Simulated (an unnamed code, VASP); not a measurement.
**HPt4 in VASP and in the unnamed code**

The input INCAR:

```
ALGO = Normal
DIPOL = 0.5 0.5 0.330
EDIFF = 1E-6
ENCUT = 430
GGA = PE
GGA_COMPAT = False
IDIPOL = 3
ISIF = 2
ISMEAR = 0
ISPIN = 2
LASPH = True
LCHARG = False
LDIPOL = True
LMAXMIX = 4
LORBIT = 11
LREAL = False
LWAVE = False
MAGMOM = 0 0 0 0 1
NBANDS = 48
NELM = 200
NELMDL = -8
PREC = Accurate
SIGMA = 0.1
```

Contents of KPOINTS:

```
k-points
0
Gamma
  9 7 1
```

Contents of POSCAR:

```
HPt4
1.0
    2.8071640675      0.0000000000      0.0000000000
    0.0000000000      3.9699294961      0.0000000000
    0.0000000000      0.0000000000     21.1553936849
Pt H
4 1
Direct
    0.5000000000      0.5000000000      0.1890770770
    0.0000000000      0.0000000000      0.2554233740
    0.5000000000      0.5000000000      0.3268881911
    0.0000000000      0.0000000000      0.3854994999
    0.5000000000      0.5000000000      0.4909099703
```

Input for the unnamed code:

```yaml
crystal:
  lattice:
    - [2.8071640675, 0.0, 0.0]
    - [0.0, 3.9699294961, 0.0]
    - [0.0, 0.0, 21.1553936849]
  atoms:
    - { symbol: Pt, position: [0.5, 0.5, 0.189077077] }
    - { symbol: Pt, position: [0.0, 0.0, 0.255423374] }
    - { symbol: Pt, position: [0.5, 0.5, 0.3268881911] }
    - { symbol: Pt, position: [0.0, 0.0, 0.3854994999] }
    - { symbol: H, position: [0.5, 0.5, 0.4909099703], spin: 1.0 }
basis:
  ecutwfc: 420
kpoints:
  mp_grid: { grid: [9, 7, 1] }
hamiltonian:
  xc: pbe
  pseudopotentials: { kind: paw, paw: { folder: soft_1 } }
scf:
  occupations: { method: gaussian, width: 0.1 }
output:
  forces: true
  eigenvalues: true
  populations: true
magnetization:
  spin_polarized: true
efield:
  axis: 3
  dipole_correction: true
  ramp_width: 0.04
```

Alike in both runs: task single point; functional PBE; k mesh 9 × 7 × 1; occupations gaussian, width 0.1 eV; collinear spin.

|  | VASP | unnamed code |
| --- | --- | --- |
| version | VASP 6.6.1 | unnamed code |
| potentials or method | VASP PAW PBE potentials, release 64 (Pt_sv_GW, H) | scalar-relativistic, plane waves, PAW |
| plane-wave cutoff (eV) | 430 | 420 |
| valence electrons in the cell | 73 | 73 |

The unnamed code gave:

| Item | Value |
| --- | --- |
| gap on the k mesh at the Fermi level (eV) | none |
| rms of the force components (eV/Å) | 0.342 |
| net moment per atom (μB) | 0.14 |
| size of the moment on the site where the two differ most (μB) | 0.73 |

Task: Which values does VASP return?

Result: gap on the k mesh at the Fermi level (eV): none; rms of the force components (eV/Å): 0.341; net moment per atom (μB): 0.14; size of the moment on the site where the two differ most (μB): 0.34.

Site moments also hang on the region over which each program counts them. Atom by atom the forces differ by 0.009 eV/Å (rms over components). A gap of «none» marks a metal or a gap that the smearing closes. With one functional, cell and mesh, what is left measures potentials, basis and numerics.

Spin-orbit coupling is off throughout.

How long it took:

|  | VASP | unnamed code |
| --- | --- | --- |
| wall time | not given | 119 s |
| run on | 1 core | 1 thread |
| processor | Intel Xeon Platinum 8259CL (Skylake/Cascade Lake) | Arm Neoverse N1 |
| launch command | `mpirun -np 1 vasp_std > vasp.out` | `dft run input.yaml --threads 1 --pin off --max-ram 3072MiB --backend cpu --events-out ev --progress --plain --runs-dir out` |

Each time is that of a single run on a host shared with other jobs, which can slow it. A time includes anything else that the run computed. The unnamed code was a development build. These times show the scale of the cost.
